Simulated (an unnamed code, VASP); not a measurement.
## Ga2SnO2: VASP beside the unnamed code

```xyz
5
Lattice="-1.8500 1.8500 5.8500 1.8500 -1.8500 5.8500 1.8500 1.8500 -5.8500" Properties=species:S:1:pos:R:3 pbc="T T T"
Ga    0.0000    0.0000    3.9780
Ga    0.0000    0.0000    7.7220
Sn    0.0000    0.0000    0.0000
O     0.0000    1.8500    2.9250
O     1.8500    0.0000    2.9250
```

Alike in both runs: task relaxation of cell and atoms; functional PBE; k mesh 5 × 5 × 5; occupations gaussian, width 0.15 eV; no spin polarisation.

|  | VASP | unnamed code |
| --- | --- | --- |
| version | VASP 6.6.1 | unnamed code |
| potentials or method | VASP PAW PBE potentials, release 64 (Ga_d, Sn_d, O) | scalar-relativistic, plane waves, PAW |
| plane-wave cutoff (eV) | 600 | 420 |
| valence electrons in the cell | 52 | 52 |

|  | VASP | unnamed code | unnamed code less VASP |
| --- | --- | --- | --- |
| gap on the k mesh at the Fermi level, each at its own relaxed structure (eV) | none | none | - |
| relaxed volume (Å³/atom) | 16.86 | 16.64 | -0.223 |
| relaxed length of the cell vector where the two differ most in proportion (Å) | 7.027 | 6.922 | -0.1052 |

A gap of «none» marks a metal or a gap that the smearing closes.

The k mesh is coarse, so the values compare programs but aren't converged.

How long it took:

|  | VASP | unnamed code |
| --- | --- | --- |
| wall time | not given | 18 s |
| run on | 1 core | 1 thread |
| processor | Intel Xeon 8259CL | Intel Xeon Platinum 8259CL (Skylake/Cascade Lake) |
| launch command | `mpirun -np 1 vasp_std > vasp.out` | `dft run input.yaml --threads 1 --pin off --max-ram 2560MiB --backend cpu --events-out ev --progress --plain --runs-dir out` |

Each run was timed once on a shared host, so it is rough. The unnamed code's time covers its whole relaxation, of 5 steps. The unnamed code was a development build. These times show the scale of the cost.
